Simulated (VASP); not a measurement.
# GaN in VASP: single point with r2SCAN+rVV10

Aim: the single point of GaN with r2SCAN+rVV10.

Everything below comes from runs of VASP 6.6.1. Logs are shortened: lines on timing, memory, paths and dates and some standing lists are left out, and cuts for length are marked.

## Step 1: The cell of the first run

The cell holds a slab with vacuum, 2 atoms: a = 3.215 Å, b = 3.215 Å, c = 22.780 Å, α = 90.00°, β = 90.00°, γ = 120.00°.

## Step 2: Single point, r2SCAN+rVV10

Input file POSCAR:

```
GaN
1.0
    3.2154448851      0.0000000000      0.0000000000
   -1.6077224425      2.7846569550      0.0000000000
    0.0000000000      0.0000000000     22.7800000000
Ga N
1 1
Direct
    0.3333333333      0.6666666667      0.3316305752
    0.6666666667      0.3333333333      0.3315914014
```

Input file INCAR.step1:

```
  PREC = Accurate
  ENCUT = 580
  ISMEAR = 0
  SIGMA = 0.04
  LREAL = F
  LASPH = T
  NELM = 120
  LDIPOL = T
  IDIPOL = 3
  DIPOL = 0.5 0.5 0.332
  NBANDS = 16
  GGA = PE
  ALGO = Normal
  EDIFF = 1E-5
  LWAVE = T
  LCHARG = F
  GGA_COMPAT = F
  NELMDL = -8
```

Input file INCAR.step2:

```
  PREC = Accurate
  ENCUT = 580
  EDIFF = 1E-6
  ISMEAR = 0
  SIGMA = 0.04
  LREAL = F
  LASPH = T
  NELM = 120
  ALGO = Normal
  ISIF = 2
  LWAVE = F
  LCHARG = F
  LDIPOL = T
  IDIPOL = 3
  DIPOL = 0.5 0.5 0.332
  METAGGA = R2SCAN
  LMIXTAU = T
  LUSE_VDW = T
  IVDW_NL = 2
  BPARAM = 11.95
  CPARAM = 0.0093
  NBANDS = 16
  ISTART = 1
  GGA_COMPAT = F
```

Input file KPOINTS:

```
Automatic mesh
0
Gamma
  12 12 1
```

Potentials or basis: VASP PAW PBE potentials, release 64 (Ga_d, N).

Started as:

```
cat potpaw_PBE.64/Ga_d/POTCAR potpaw_PBE.64/N/POTCAR > POTCAR
cp INCAR.step1 INCAR
mpirun -np 1 vasp_std > vasp.out
cp INCAR.step2 INCAR
mpirun -np 1 vasp_std > vasp.out
```

OUTCAR:

```text
PREC = Accurate
   ENCUT = 580
   EDIFF = 1E-6
   ISMEAR = 0
   LREAL = F
   LASPH = T
   NELM = 120
   ISIF = 2
   METAGGA = R2SCAN
   IVDW_NL = 2
   BPARAM = 11.95
   ISTART = 1

 ion  position               nearest neighbor table
   1  0.333  0.667  0.332-   2 1.86   2 1.86   2 1.86
   2  0.667  0.333  0.332-   1 1.86   1 1.86   1 1.86

  LATTYP: Found a hexagonal cell.
 ALAT       =     3.2154448851
 C/A-ratio  =     7.0845562011

  Lattice vectors:

 A1 = (   3.2154448851,   0.0000000000,   0.0000000000)
 A2 = (  -1.6077224425,   2.7846569550,   0.0000000000)
 A3 = (   0.0000000000,   0.0000000000,  22.7800000000)

Analysis of symmetry for initial positions (statically):
=====================================================================
 Subroutine PRICEL returns:
 Original cell was already a primitive cell.

 Routine SETGRP: Setting up the symmetry group for a
 hexagonal supercell.

 Subroutine GETGRP returns: Found  6 space group operations
 (whereof  6 operations were pure point group operations)
 out of a pool of 24 trial point group operations.

The static configuration has the point symmetry C_3v.

Analysis of symmetry for dynamics (positions and initial velocities):
=====================================================================
 Subroutine PRICEL returns:
 Original cell was already a primitive cell.

 Routine SETGRP: Setting up the symmetry group for a
 hexagonal supercell.

 Subroutine GETGRP returns: Found  6 space group operations
 (whereof  6 operations were pure point group operations)
 out of a pool of 24 trial point group operations.

The dynamic configuration has the point symmetry C_3v.

 Subroutine INISYM returns: Found  6 space group operations
 (whereof  6 operations are pure point group operations),
 and found     1 'primitive' translations

----------------------------------------------------------------------------------------

                                     Primitive cell

  volume of cell :     203.9701

  direct lattice vectors                    reciprocal lattice vectors
     3.215444885  0.000000000  0.000000000     0.310998955  0.179555331  0.000000000
    -1.607722443  2.784656955  0.000000000     0.000000000  0.359110661  0.000000000
     0.000000000  0.000000000 22.780000000     0.000000000  0.000000000  0.043898156

  length of vectors
     3.215444885  3.215444885 22.780000000     0.359110661  0.359110661  0.043898156

  position of ions in fractional coordinates (direct lattice)
     0.333333333  0.666666667  0.331630575
     0.666666667  0.333333333  0.331591401

  ion indices of the primitive-cell ions
   primitive index   ion index
                 1           1
                 2           2

----------------------------------------------------------------------------------------

 KPOINTS: Automatic mesh

Automatic generation of k-mesh.
 Grid dimensions read from file:
 generate k-points for:   12   12    1

 Generating k-lattice:

  Cartesian coordinates                     Fractional coordinates (reciprocal lattice)
     0.025916580  0.014962944  0.000000000     0.083333333 -0.000000000  0.000000000
     0.000000000  0.029925888  0.000000000     0.000000000  0.083333333  0.000000000
     0.000000000  0.000000000  0.043898156     0.000000000  0.000000000  1.000000000

  Length of vectors
     0.029925888  0.029925888  0.043898156

  Shift w.r.t. Gamma in fractional coordinates (k-lattice)
     0.000000000  0.000000000  0.000000000

 Subroutine IBZKPT returns following result:
 ===========================================

 Found     19 irreducible k-points:

 Following reciprocal coordinates:
            Coordinates               Weight
  0.000000  0.000000  0.000000      1.000000
  0.083333  0.000000  0.000000      6.000000
  0.166667  0.000000  0.000000      6.000000
  0.250000  0.000000  0.000000      6.000000
  0.333333  0.000000  0.000000      6.000000
  0.416667  0.000000  0.000000      6.000000
[... 11 lines left out ...]
  0.333333  0.250000  0.000000     12.000000
  0.333333  0.333333  0.000000      2.000000
   k-points           NKPTS =     19   k-points in BZ     NKDIM =     19   number of bands    NBANDS=     16
   number of dos      NEDOS =    301   number of ions     NIONS =      2
   total plane-waves  NPLWV = 141120
   dimension x,y,z NGX =    28 NGY =   28 NGZ =  180
   dimension x,y,z NGXF=    56 NGYF=   56 NGZF=  360
   ions per type =               1   1
   NGX,Y,Z   is equivalent  to a cutoff of  14.48, 14.48, 13.14 a.u.
   NGXF,Y,Z  is equivalent  to a cutoff of  28.95, 28.95, 26.27 a.u.
 SYSTEM =  unknown system
   PREC   = accura    normal or accurate (medium, high low for compatibility)
   ISTART =      1    job   : 0-new  1-cont  2-samecut
   ICHARG =      0    charge: 1-file 2-atom 10-const
   ISPIN  =      1    spin polarized calculation?
   LNONCOLLINEAR =      F non collinear calculations
   LSORBIT =      F    spin-orbit coupling
   LASPH  =      T    aspherical Exc in radial PAW
   ENCUT  =  580.0 eV  42.63 Ry    6.53 a.u.   6.31  6.31 44.73*2*pi/ulx,y,z
   NELM   =    120;   NELMIN=  2; NELMDL=  0     # of ELM steps
   EDIFF  = 0.1E-05   stopping-criterion for ELM
   LREAL  =      F    real-space projection
[... 7 lines left out ...]
   TEBEG  =    0.0;   TEEND  =   0.0 temperature during run
   PSTRESS=    0.0 pullay stress
   NELECT =      18.0000    total number of electrons
   NUPDOWN=      -1.0000    fix difference up-down
   EMIN   =  10.00;   EMAX   =-10.00  energy-range for DOS
   EFERMI =   0.00;   METHOD = LEGACY
   ISMEAR =     0;   SIGMA  =   0.04  broadening in eV -4-tet -1-fermi 0-gaus
   EFERMI_NEDOS =   21; number of points for ismear=-14 and -15
   IALGO  =     38    algorithm
   IMIX   =      4    mixing-type and parameters
     AMIX     =   0.40;   BMIX     =  1.00
     AMIX_MAG =   1.60;   BMIX_MAG =  1.00
  volume/ion in A,a.u.               =     101.99       688.23
  Fermi-wavevector in a.u.,A,eV,Ry     =   0.728859  1.377344  7.227896  0.531235
  Thomas-Fermi vector in A             =   1.820437
   LORBIT       =      0    0 simple, 1 ext, 2 COOP (PROOUT), +10 PAW based schemes
   METAGGA = R2SCAN    functional components
   LHFCALC =     F    Hartree Fock is set to
   AEXX    =    0.0000 exact exchange contribution
   IVDW_NL    =     2    kernel type
   BPARAM     =11.9500
   IVDW    =     0    specifies the selected vdW correction
   LEPSILON=     F    determine dielectric tensor
   LRPA    =     F    only Hartree local field effects (RPA)
 non-spin polarized calculation
 Gauss-broadening in eV      SIGMA  =   0.04
  energy-cutoff  :      580.00
  volume of cell :      203.97
 maximum number of plane-waves:      6509
 NGX is ok and might be reduce to    28
   NGX = 13   NGY = 13   NGZ = 89

 number of electron      17.9999998 magnetization

 dipolmoment           0.000000      0.000000     -0.000269 electrons x Angstroem

 Free energy of the ion-electron system (eV)
  ---------------------------------------------------
  ext. energy  EPLUGINS =         0.00000000
  ---------------------------------------------------
  free energy    TOTEN  =       -20.28728840 eV

  energy without entropy =      -20.28728840  energy(sigma->0) =      -20.28728840

 E-fermi :  -4.2107     XC(G=0):  -1.9159

 val. band max:       -4.4188986613   @ k =   0.3333   0.3333   0.0000
 cond. band min:      -1.8889881650   @ k =   0.0000   0.0000   0.0000
 fundamental gap:      2.5299104963
 Fermi energy:        -4.2107293715

 k-point     1 :       0.0000    0.0000    0.0000
  band No.  band energies     occupation
      1     -20.3433      2.00000
      2     -18.1081      2.00000
      3     -18.1081      2.00000
      4     -17.8440      2.00000
      5     -17.8440      2.00000
      6     -17.2463      2.00000
[... 8 lines left out ...]
     15       2.7979      0.00000
     16       3.2137      0.00000

 k-point     2 :       0.0833    0.0000    0.0000
  band No.  band energies     occupation
      1     -20.2886      2.00000
      2     -18.1107      2.00000
      3     -18.0879      2.00000
      4     -17.8529      2.00000
      5     -17.8453      2.00000
      6     -17.2112      2.00000
[... 8 lines left out ...]
     15       2.9533      0.00000
     16       3.2929      0.00000

 k-point     3 :       0.1667    0.0000    0.0000
  band No.  band energies     occupation
      1     -20.1424      2.00000
      2     -18.1114      2.00000
      3     -18.0319      2.00000
      4     -17.8766      2.00000
      5     -17.8488      2.00000
      6     -17.1015      2.00000
[... 8 lines left out ...]
     15       3.3927      0.00000
     16       3.5142      0.00000

 k-point     4 :       0.2500    0.0000    0.0000
  band No.  band energies     occupation
      1     -19.9545      2.00000
      2     -18.0963      2.00000
      3     -17.9533      2.00000
      4     -17.9084      2.00000
      5     -17.8535      2.00000
      6     -16.9046      2.00000
[... 8 lines left out ...]
     15       3.8848      0.00000
     16       3.9751      0.00000

 k-point     5 :       0.3333    0.0000    0.0000
  band No.  band energies     occupation
      1     -19.7882      2.00000
      2     -18.0638      2.00000
      3     -17.9392      2.00000
      4     -17.8721      2.00000
      5     -17.8582      2.00000
      6     -16.6181      2.00000
[... 8 lines left out ...]
     15       4.5296      0.00000
     16       4.5846      0.00000

 k-point     6 :       0.4167    0.0000    0.0000
  band No.  band energies     occupation
      1     -19.6847      2.00000
      2     -18.0309      2.00000
      3     -17.9613      2.00000
      4     -17.8617      2.00000
      5     -17.8110      2.00000
      6     -16.3120      2.00000
[... 8 lines left out ...]
     15       5.4518      0.00000
     16       5.4567      0.00000

 k-point     7 :       0.5000    0.0000    0.0000
  band No.  band energies     occupation
      1     -19.6512      2.00000
      2     -18.0174      2.00000
      3     -17.9693      2.00000
      4     -17.8630      2.00000
      5     -17.7882      2.00000
      6     -16.1683      2.00000
[... 8 lines left out ...]
     15       6.1343      0.00000
     16       6.2399      0.00000

 k-point     8 :       0.0833    0.0833    0.0000
  band No.  band energies     occupation
      1     -20.1881      2.00000
      2     -18.1141      2.00000
      3     -18.0482      2.00000
      4     -17.8688      2.00000
      5     -17.8480      2.00000
      6     -17.1386      2.00000
[... 8 lines left out ...]
     15       3.2573      0.00000
     16       3.4428      0.00000

 k-point     9 :       0.1667    0.0833    0.0000
  band No.  band energies     occupation
      1     -20.0208      2.00000
      2     -18.1104      2.00000
      3     -17.9783      2.00000
      4     -17.8956      2.00000
      5     -17.8530      2.00000
      6     -16.9830      2.00000
[... 8 lines left out ...]
     15       3.7346      0.00000
     16       3.8144      0.00000
[... 77 lines left out ...]
 k-point    14 :       0.2500    0.1667    0.0000
  band No.  band energies     occupation
      1     -19.7258      2.00000
      2     -18.0854      2.00000
      3     -17.9409      2.00000
      4     -17.8694      2.00000
      5     -17.8416      2.00000
      6     -16.4600      2.00000
[... 8 lines left out ...]
     15       4.8724      0.00000
     16       4.8887      0.00000

 k-point    15 :       0.3333    0.1667    0.0000
  band No.  band energies     occupation
      1     -19.6367      2.00000
      2     -18.0613      2.00000
      3     -17.9562      2.00000
      4     -17.8761      2.00000
      5     -17.8024      2.00000
      6     -16.1487      2.00000
[... 8 lines left out ...]
     15       5.7093      0.00000
     16       5.7354      0.00000

 k-point    16 :       0.4167    0.1667    0.0000
  band No.  band energies     occupation
      1     -19.6071      2.00000
      2     -18.0502      2.00000
      3     -17.9617      2.00000
      4     -17.8786      2.00000
      5     -17.7898      2.00000
      6     -16.0083      2.00000
[... 8 lines left out ...]
     15       6.5260      0.00000
     16       6.5959      0.00000

 k-point    17 :       0.2500    0.2500    0.0000
  band No.  band energies     occupation
      1     -19.6317      2.00000
      2     -18.0767      2.00000
      3     -17.9508      2.00000
      4     -17.8815      2.00000
      5     -17.8061      2.00000
      6     -16.1425      2.00000
[... 8 lines left out ...]
     15       5.6111      0.00000
     16       5.6174      0.00000

 k-point    18 :       0.3333    0.2500    0.0000
  band No.  band energies     occupation
      1     -19.5815      2.00000
      2     -18.0676      2.00000
      3     -17.9551      2.00000
      4     -17.8898      2.00000
      5     -17.7922      2.00000
      6     -15.9131      2.00000
[... 8 lines left out ...]
     15       6.4440      0.00000
     16       6.6123      0.00000

 k-point    19 :       0.3333    0.3333    0.0000
  band No.  band energies     occupation
      1     -19.5613      2.00000
      2     -18.0699      2.00000
      3     -17.9529      2.00000
      4     -17.8966      2.00000
      5     -17.7909      2.00000
      6     -15.8175      2.00000
[... 8 lines left out ...]
     15       7.3692      0.00000
     16       7.5939      0.00000

------------------------ aborting loop because EDIFF is reached ----------------------------------------

 vacuum level on the upper side and lower side of the slab       (xc-potential included)         0.042         0.047

  FORCE on cell =-STRESS in cart. coord.  units (eV):
  Direction    XX          YY          ZZ          XY          YZ          ZX
  --------------------------------------------------------------------------------------
  -------------------------------------------------------------------------------------
  Total       -1.0735582     -1.0735582     -0.0100290     -0.0000000      0.0000000      0.0000000
  in kB       -8.4327585     -8.4327585     -0.0787774     -0.0000000      0.0000000      0.0000000
  external PRESSURE =      -5.6480982 kB  Pullay stress =       0.0000000 kB

 VOLUME and BASIS-vectors are now :
 -----------------------------------------------------------------------------
  energy-cutoff  :      580.00
  volume of cell :      203.97
      direct lattice vectors                 reciprocal lattice vectors
     3.215444885  0.000000000  0.000000000     0.310998955  0.179555331  0.000000000
    -1.607722443  2.784656955  0.000000000     0.000000000  0.359110661  0.000000000
     0.000000000  0.000000000 22.780000000     0.000000000  0.000000000  0.043898156

 POSITION                                       TOTAL-FORCE (eV/Angst)
 -----------------------------------------------------------------------------------
     -0.00000      1.85644      7.55454        -0.000000     -0.000000     -0.008118
      1.60772      0.92822      7.55365         0.000000      0.000000      0.008118
 -----------------------------------------------------------------------------------
    total drift:                               -0.000002      0.000001     -0.009072

  FREE ENERGIE OF THE ION-ELECTRON SYSTEM (eV)
  ---------------------------------------------------
  free  energy   TOTEN  =       -20.2872883992 eV

  energy  without entropy=      -20.2872883992  energy(sigma->0) =      -20.28728840

 vacuum level on the upper side and lower side of the slab         1.189         1.194
```

Run time: 18 min. Hardware: 1 thread of Intel Xeon 8481C, shared host; peak memory 0.92 GiB.

What came out:

```
Free energy            : -20.2873 eV
Largest force          : 0.008 eV/Å
Band gap on the k mesh : 2.53 eV (least direct gap 2.77 eV)
```

Forces on the atoms (eV/Å):
```
Ga   0.000  0.000 -0.008
N    0.000  0.000  0.008
```

Caveat: the PAW data sets were made with another functional, which shifts forces and pressure a little.
